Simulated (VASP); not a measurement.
# Ag in VASP: a series of runs

Ag is run at these levels: PBE; tasks: single point.

All numbers are computed with VASP 6.6.1; they aren't measurements. Logs are shortened: lines on timing, memory, paths and dates and some standing lists are left out, and cuts for length are marked.

## (1) The cell of the first run

The cell holds a sheet with vacuum, 2 atoms: a = 4.446 Å, b = 4.458 Å, c = 14.000 Å, α = 90.00°, β = 90.00°, γ = 90.00°.

The cell was generated, and may not be a known phase.

## (2) Single point, PBE

Input file INCAR:

```
ALGO = Normal
DIPOL = 0.5 0.5 0.500
EDIFF = 1E-6
ENCUT = 520
GGA = PE
IDIPOL = 3
ISIF = 2
ISMEAR = 0
LASPH = True
LCHARG = False
LDIPOL = True
LREAL = False
LWAVE = False
NBANDS = 18
NELM = 60
PREC = Accurate
SIGMA = 0.1
```

Input file KPOINTS:

```
k-points
0
Gamma
  4 4 1
```

Input file POSCAR:

```
Ag
1.0
    4.4464103000      0.0000000000      0.0000000000
    0.0000000000      4.4582601400      0.0000000000
    0.0000000000      0.0000000000     14.0000000000
Ag
2
Direct
    0.2500000000      0.7673727500      0.5000000000
    0.7500000000      0.2326272500      0.5000000000
```

Potentials or basis: VASP PAW PBE potentials, release 64 (Ag).

Started as:

```
$ cat potpaw_PBE.64/Ag/POTCAR > POTCAR
$ mpirun -np 1 vasp_std > vasp.out
```

OUTCAR:

```text
EDIFF = 1E-6
   ENCUT = 520
   GGA = PE
   ISIF = 2
   ISMEAR = 0
   LASPH = True
   LREAL = False
   NELM = 60
   PREC = Accurate

 ion  position               nearest neighbor table
   1  0.250  0.767  0.500-   2 3.04   2 3.04   2 3.26   2 3.26
   2  0.750  0.233  0.500-   1 3.04   1 3.04   1 3.26   1 3.26

  LATTYP: Found a simple orthorhombic cell.
 ALAT       =     4.4464103000
 B/A-ratio  =     1.0026650352
 C/A-ratio  =     3.1486073159

  Lattice vectors:

 A1 = (   4.4464103000,   0.0000000000,   0.0000000000)
 A2 = (   0.0000000000,   4.4582601400,   0.0000000000)
 A3 = (   0.0000000000,   0.0000000000,  14.0000000000)

Analysis of symmetry for initial positions (statically):
=====================================================================
 Subroutine PRICEL returns:
 Original cell was already a primitive cell.

 Routine SETGRP: Setting up the symmetry group for a
 simple orthorhombic supercell.

 Subroutine GETGRP returns: Found  8 space group operations
 (whereof  4 operations were pure point group operations)
 out of a pool of  8 trial point group operations.

The static configuration has the point symmetry C_2h.
 The point group associated with its full space group is D_2h.

Analysis of symmetry for dynamics (positions and initial velocities):
=====================================================================
 Subroutine PRICEL returns:
 Original cell was already a primitive cell.

 Routine SETGRP: Setting up the symmetry group for a
 simple orthorhombic supercell.

 Subroutine GETGRP returns: Found  8 space group operations
 (whereof  4 operations were pure point group operations)
 out of a pool of  8 trial point group operations.

The dynamic configuration has the point symmetry C_2h.
 The point group associated with its full space group is D_2h.

 Subroutine INISYM returns: Found  8 space group operations
 (whereof  4 operations are pure point group operations),
 and found     1 'primitive' translations

----------------------------------------------------------------------------------------

                                     Primitive cell

  volume of cell :     277.5256

  direct lattice vectors                    reciprocal lattice vectors
     4.446410300  0.000000000  0.000000000     0.224900523  0.000000000  0.000000000
     0.000000000  4.458260140  0.000000000     0.000000000  0.224302748  0.000000000
     0.000000000  0.000000000 14.000000000     0.000000000  0.000000000  0.071428571

[... 70 lines left out ...]
   NSW    =      0    number of steps for IOM
   IBRION =     -1    ionic relax: 0-MD 1-quasi-New 2-CG
   NFREE  =      0    steps in history (QN), initial steepest desc. (CG)
   ISIF   =      2    stress and relaxation
   ISYM   =      2    0-nonsym 1-usesym 2-fastsym
   POTIM  = 0.5000    time-step for ionic-motion
   TEBEG  =    0.0;   TEEND  =   0.0 temperature during run
   PSTRESS=    0.0 pullay stress
   NELECT =      22.0000    total number of electrons
   NUPDOWN=      -1.0000    fix difference up-down
   EMIN   =  10.00;   EMAX   =-10.00  energy-range for DOS
   EFERMI =   0.00;   METHOD = LEGACY
   ISMEAR =     0;   SIGMA  =   0.10  broadening in eV -4-tet -1-fermi 0-gaus
   EFERMI_NEDOS =   21; number of points for ismear=-14 and -15
   IALGO  =     38    algorithm
   IMIX   =      4    mixing-type and parameters
     AMIX     =   0.40;   BMIX     =  1.00
     AMIX_MAG =   1.60;   BMIX_MAG =  1.00
  volume/ion in A,a.u.               =     138.76       936.42
  Fermi-wavevector in a.u.,A,eV,Ry     =   0.703258  1.328965  6.729060  0.494572
  Thomas-Fermi vector in A             =   1.788180
   LORBIT       =      0    0 simple, 1 ext, 2 COOP (PROOUT), +10 PAW based schemes
   GGA     = PE    functional components
   LHFCALC =     F    Hartree Fock is set to
   AEXX    =    0.0000 exact exchange contribution
   IVDW    =     0    specifies the selected vdW correction
   LEPSILON=     F    determine dielectric tensor
   LRPA    =     F    only Hartree local field effects (RPA)
 non-spin polarized calculation
 Gauss-broadening in eV      SIGMA  =   0.10
  energy-cutoff  :      520.00
  volume of cell :      277.53
 maximum number of plane-waves:      7482
 NGX is ok and might be reduce to    36

 number of electron      22.0000010 magnetization

 dipolmoment           0.000000      0.000000      0.000000 electrons x Angstroem

 Free energy of the ion-electron system (eV)
  ---------------------------------------------------
  ext. energy  EPLUGINS =         0.00000000
  ---------------------------------------------------
  free energy    TOTEN  =        -3.14604177 eV

  energy without entropy =       -3.12946938  energy(sigma->0) =       -3.13775557

 E-fermi :  -3.1306     XC(G=0):  -2.7797

 val. band max:       -3.2144313887   @ k =   0.2500   0.5000   0.0000
 cond. band min:      -3.0934094641   @ k =   0.5000   0.2500   0.0000
 fundamental gap:      0.1210219246
 Fermi energy:        -3.1305503319

 k-point     1 :       0.0000    0.0000    0.0000
  band No.  band energies     occupation
      1      -7.1155      2.00000
      2      -6.9946      2.00000
      3      -6.9649      2.00000
      4      -6.4395      2.00000
      5      -6.4291      2.00000
      6      -5.9180      2.00000
[... 166 lines left out ...]
      5      -6.1436      2.00000
      6      -6.1436      2.00000
[... 10 lines left out ...]
     17       4.1208      0.00000
     18       4.1208      0.00000

------------------------ aborting loop because EDIFF is reached ----------------------------------------

 vacuum level on the upper side and lower side of the slab       (xc-potential included)        -0.116        -0.116

  FORCE on cell =-STRESS in cart. coord.  units (eV):
  Direction    XX          YY          ZZ          XY          YZ          ZX
  --------------------------------------------------------------------------------------
  -------------------------------------------------------------------------------------
  Total       -3.7826411     -3.5131312     -0.0163074     -0.0000000      0.0000000      0.0000000
  in kB      -21.8374913    -20.2815889     -0.0941440     -0.0000000      0.0000000      0.0000000
  external PRESSURE =     -14.0710747 kB  Pullay stress =       0.0000000 kB

 VOLUME and BASIS-vectors are now :
 -----------------------------------------------------------------------------
  energy-cutoff  :      520.00
  volume of cell :      277.53
      direct lattice vectors                 reciprocal lattice vectors
     4.446410300  0.000000000  0.000000000     0.224900523  0.000000000  0.000000000
     0.000000000  4.458260140  0.000000000     0.000000000  0.224302748  0.000000000
     0.000000000  0.000000000 14.000000000     0.000000000  0.000000000  0.071428571

 POSITION                                       TOTAL-FORCE (eV/Angst)
 -----------------------------------------------------------------------------------
      1.11160      3.42115      7.00000         0.000000      0.170367     -0.000000
      3.33481      1.03711      7.00000         0.000000     -0.170367      0.000000
 -----------------------------------------------------------------------------------
    total drift:                               -0.000000      0.000000      0.000000

  FREE ENERGIE OF THE ION-ELECTRON SYSTEM (eV)
  ---------------------------------------------------
  free  energy   TOTEN  =        -3.1460417657 eV

  energy  without entropy=       -3.1294693831  energy(sigma->0) =       -3.13775557

 vacuum level on the upper side and lower side of the slab         1.506         1.506
```

Run time: 42 s. Hardware: 1 thread of Intel Xeon Platinum 8488C (Sapphire Rapids), shared host; peak memory 0.36 GiB.

Results:

```
Free energy            : -3.1460 eV
Largest force          : 0.170 eV/Å
Band gap on the k mesh : zero (bands 11 and 12 overlap by 2.21 eV)
```

Forces in eV/Å, atoms in the order of the input:
```
Ag   0.000  0.170  0.000
Ag   0.000 -0.170  0.000
```

Levels at points of the mesh, in eV from the Fermi level:
| k point | band 9 | band 10 | band 11 | band 12 | band 13 | band 14 |
| --- | --- | --- | --- | --- | --- | --- |
| (0.00, 0.00, 0.00) | -2.59 | -2.30 | -2.21 | 2.01 | 4.39 | 4.90 |
| (0.50, 0.00, 0.00) | -2.98 | -2.98 | -0.57 | -0.57 | 4.23 | 4.23 |
| (0.00, 0.50, 0.00) | -2.98 | -2.97 | -0.68 | -0.47 | 4.08 | 4.36 |
| (0.50, 0.50, 0.00) | -2.72 | -2.72 | 1.64 | 1.64 | 1.92 | 1.92 |

## (3) Single point, PBE

Input file INCAR:

```
SYSTEM = Ag
PREC = Accurate ; ENCUT = 520
EDIFF = 1E-7 ; ISMEAR = 0
SIGMA = 0.1 ; LREAL = .FALSE.
LASPH = .TRUE. ; NELM = 80
ALGO = Normal ; ISIF = 2
LWAVE = .FALSE. ; LCHARG = .FALSE.
LDIPOL = .TRUE. ; IDIPOL = 3
DIPOL = 0.5 0.5 0.500 ; GGA = PE
NBANDS = 18
```

Input file KPOINTS:

```
regular mesh
0
G
  4 4 1
  0 0 0
```

POSCAR is that of step 2.

Potentials or basis: VASP PAW PBE potentials, release 64 (Ag).

Started as:

```
$ cat potpaw_PBE.64/Ag/POTCAR > POTCAR
$ mpirun -np 1 vasp_std > vasp.out
```

OUTCAR:

```text
SYSTEM = Ag
   PREC = Accurate
   ENCUT = 520
   EDIFF = 1E-7
   ISMEAR = 0
   LREAL = .FALSE.
   LASPH = .TRUE.
   NELM = 80
   ISIF = 2
   GGA = PE

 ion  position               nearest neighbor table
   1  0.250  0.767  0.500-   2 3.04   2 3.04   2 3.26   2 3.26
   2  0.750  0.233  0.500-   1 3.04   1 3.04   1 3.26   1 3.26

  LATTYP: Found a simple orthorhombic cell.
 ALAT       =     4.4464103000
 B/A-ratio  =     1.0026650352
 C/A-ratio  =     3.1486073159

  Lattice vectors:
[... 367 lines left out ...]

  FORCE on cell =-STRESS in cart. coord.  units (eV):
  Direction    XX          YY          ZZ          XY          YZ          ZX
  --------------------------------------------------------------------------------------
  -------------------------------------------------------------------------------------
  Total       -3.7826200     -3.5131089     -0.0163220     -0.0000000      0.0000000      0.0000000
  in kB      -21.8373691    -20.2814602     -0.0942282     -0.0000000      0.0000000      0.0000000
  external PRESSURE =     -14.0710192 kB  Pullay stress =       0.0000000 kB

 VOLUME and BASIS-vectors are now :
 -----------------------------------------------------------------------------
  energy-cutoff  :      520.00
  volume of cell :      277.53
      direct lattice vectors                 reciprocal lattice vectors
     4.446410300  0.000000000  0.000000000     0.224900523  0.000000000  0.000000000
     0.000000000  4.458260140  0.000000000     0.000000000  0.224302748  0.000000000
     0.000000000  0.000000000 14.000000000     0.000000000  0.000000000  0.071428571

 POSITION                                       TOTAL-FORCE (eV/Angst)
 -----------------------------------------------------------------------------------
      1.11160      3.42115      7.00000         0.000000      0.170364      0.000000
      3.33481      1.03711      7.00000         0.000000     -0.170364     -0.000000
 -----------------------------------------------------------------------------------
    total drift:                               -0.000000      0.000000      0.000000

  FREE ENERGIE OF THE ION-ELECTRON SYSTEM (eV)
  ---------------------------------------------------
  free  energy   TOTEN  =        -3.1460418195 eV

  energy  without entropy=       -3.1294694249  energy(sigma->0) =       -3.13775562

 vacuum level on the upper side and lower side of the slab         1.522         1.522
```

stdout:

```text
POSCAR found type information on POSCAR Ag
 POSCAR found :  1 types and       2 ions
 scaLAPACK will be used
 LDA part: xc-table for (Slater+PW92), standard interpolation
 POSCAR, INCAR and KPOINTS ok, starting setup
 FFT: planning ... GRIDC
 FFT: planning ... GRID_SOFT
 FFT: planning ... GRID
 WAVECAR not read
 entering main loop
```

It took 47 s on 1 thread of Intel Xeon Platinum 8488C (Sapphire Rapids), shared host; peak memory 0.36 GiB.

What came out:

```
Free energy            : -3.1460 eV
Largest force          : 0.170 eV/Å
Band gap on the k mesh : zero (bands 11 and 12 overlap by 2.21 eV)
```

Forces in eV/Å, atoms in the order of the input:
```
Ag   0.000  0.170  0.000
Ag   0.000 -0.170  0.000
```

The gap in the log of VASP goes by the Fermi energy; the results here count the filled bands.